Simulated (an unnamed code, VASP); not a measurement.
## ScNb: VASP beside the unnamed code

Contents of INCAR:

```
SYSTEM = ScNb
PREC = Accurate
ENCUT = 520
EDIFF = 1E-7
ISMEAR = -1
SIGMA = 0.05
LREAL = .FALSE.
LASPH = .TRUE.
NELM = 100
ALGO = Fast
ISIF = 2
LWAVE = .FALSE.
LCHARG = .FALSE.
GGA = PE
NBANDS = 19
```

Contents of KPOINTS:

```
regular mesh
0
G
  10 10 5
  0 0 0
```

File POSCAR:

```
ScNb
1.0
    3.0450689469      0.0000000000      0.0000000000
   -1.5225344734      2.6371070642      0.0000000000
    0.0000000000      0.0000000000      5.0381514038
Nb Sc
1 1
Direct
    0.3333333333      0.6666666667      0.5000000000
    0.0000000000      0.0000000000      0.0000000000
```

The input input.yaml:

```yaml
crystal:
  lattice:
    - [3.0450689469, 0.0, 0.0]
    - [-1.5225344734, 2.6371070642, 0.0]
    - [0.0, 0.0, 5.0381514038]
  atoms:
    - { symbol: Nb, position: [0.3333333333, 0.6666666667, 0.5] }
    - { symbol: Sc, position: [0.0, 0.0, 0.0] }
hamiltonian:
  xc: pbe
  pseudopotentials: { kind: paw }
kpoints:
  mp_grid: { grid: [10, 10, 5] }
scf:
  occupations: { method: fermi_dirac, width: 0.05 }
output:
  forces: true
  stress: true
  eigenvalues: true
  write_density: true
  write_potential: true
  elf: true
  volumetric_format: npy
```

Alike in both runs: task single point; functional PBE; k mesh 10 × 10 × 5; occupations fermi-dirac, width 0.05 eV; no spin polarisation.

|  | VASP | unnamed code |
| --- | --- | --- |
| version | VASP 6.6.1 | unnamed code |
| potentials or method | VASP PAW PBE potentials, release 64 (Nb_sv, Sc_sv) | unnamed-code PAW |
| plane-wave cutoff (eV) | 520 | 420 |
| valence electrons in the cell | 24 | 24 |

```csv
,VASP,unnamed code,unnamed code less VASP
gap on the k mesh at the Fermi level (eV),none,none,-
pressure (GPa),1.9,2.0,+0.04
"traceless stress, the component that is largest in VASP (GPa)",-0.31,-0.35,-0.045
```

A gap of «none» marks a metal or a gap that the smearing closes.

How long it took:

|  | VASP | unnamed code |
| --- | --- | --- |
| wall time | not given | 6.2 s |
| run on | 1 core | 2 threads |
| processor | Intel Xeon Platinum 8375C (Ice Lake) | AMD EPYC (Zen 3) |
| launch command | `mpirun -np 1 vasp_std > vasp.out` | `dft run input.yaml --threads 2 --pin off --max-ram 5120MiB --backend cpu --events-out ev --progress --plain --runs-dir out` |

Each run was timed once on a shared host, so it is rough. A run may also have computed things that aren't shown. The unnamed code was a development build. These times show the scale of the cost.
